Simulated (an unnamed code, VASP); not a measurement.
**Two plane-wave programs on Ga3P**

```
Ga P
1.0
     4.18928    0.00000    0.00000
     0.00000    4.18928    0.00000
     0.00000    0.00000    4.18928
Ga P
3 1
Direct
  0.00000 0.50000 0.50000
  0.50000 0.00000 0.50000
  0.50000 0.50000 0.00000
  0.00000 0.00000 0.00000
```

Alike in both runs: functional PBE; k mesh 12 × 12 × 12; occupations gaussian, width 0.1 eV; no spin polarisation.

The unnamed code relaxed the structure, and its values are those at the end. VASP's run is a single point on that final structure, the one shown.

|  | VASP | unnamed code |
| --- | --- | --- |
| version | VASP 6.6.1 | unnamed code |
| potentials or method | VASP PAW PBE potentials, release 64 (Ga_d, P) | scalar-relativistic, plane waves, PAW |
| plane-wave cutoff (eV) | 520 | 420 |
| valence electrons in the cell | 44 | 44 |

```csv
,VASP,unnamed code,unnamed code less VASP
gap on the k mesh at the Fermi level (eV),none,none,-
pressure (GPa),0.0,0.0,-0.06
```

A gap of «none» marks a metal or a gap that the smearing closes. With one functional, cell and mesh, what is left measures potentials, basis and numerics.

Cost of the runs:

|  | unnamed code | VASP |
| --- | --- | --- |
| wall time | 52 s | not given |
| run on | 1 thread | 1 core |
| processor | Intel Xeon Platinum 8259CL (Skylake/Cascade Lake) | Intel Xeon 6975P-C (Granite Rapids) |
| launch command | `dft run input.yaml --threads 1 --pin off --max-ram 2560MiB --backend cpu --events-out ev --progress --plain --runs-dir out` | `mpirun -np 1 vasp_std > vasp.out` |

Each run was timed once on a shared host, so it is rough. The unnamed code's time covers its whole relaxation, of 4 steps. The unnamed code was a development build. These times show the scale of the cost.
